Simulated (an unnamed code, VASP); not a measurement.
**Co: VASP beside the unnamed code**

```xyz
1
Lattice="2.1610 0.0000 0.0000 0.0000 2.1610 0.0000 0.0000 0.0000 2.1610" Properties=species:S:1:pos:R:3 pbc="T T T"
Co    0.0000    0.0000    0.0000
```

Alike in both runs: task single point; functional LDA; k mesh 16 × 16 × 16; occupations fermi-dirac, width 0.05 eV; collinear spin.

```csv
,VASP,unnamed code
version,VASP 6.6.1,unnamed code
potentials or method,"VASP PAW LDA potentials, release 64 (Co_sv)","plane waves (420 eV) with PAW, scalar-relativistic"
plane-wave cutoff (eV),690,420
valence electrons in the cell,17,17
```

```tsv
	VASP	unnamed code	unnamed code less VASP
net moment per atom (μB)	1.31	1.36	+0.044
size of the moment on the site where the two differ most (μB)	1.29	1.33	+0.040
```

The unnamed code warns that its potentials were made for another functional, while VASP's fit it. LDA's correlation is that of Perdew and Zunger in VASP and of Perdew and Wang (1992) in the unnamed code. Site moments also hang on the region over which each program counts them.

Run times:

|  | VASP | unnamed code |
| --- | --- | --- |
| wall time | not given | 2.1 s |
| run on | 1 core | 2 threads |
| processor | Intel Xeon 6975P-C (Granite Rapids) | Arm Neoverse V2 |
| launch command | `mpirun -np 1 vasp_std > vasp.out` | not recorded |

Each time is that of a single run on a shared host, so it is rough. A time includes anything else that the run computed. The unnamed code was a development build.
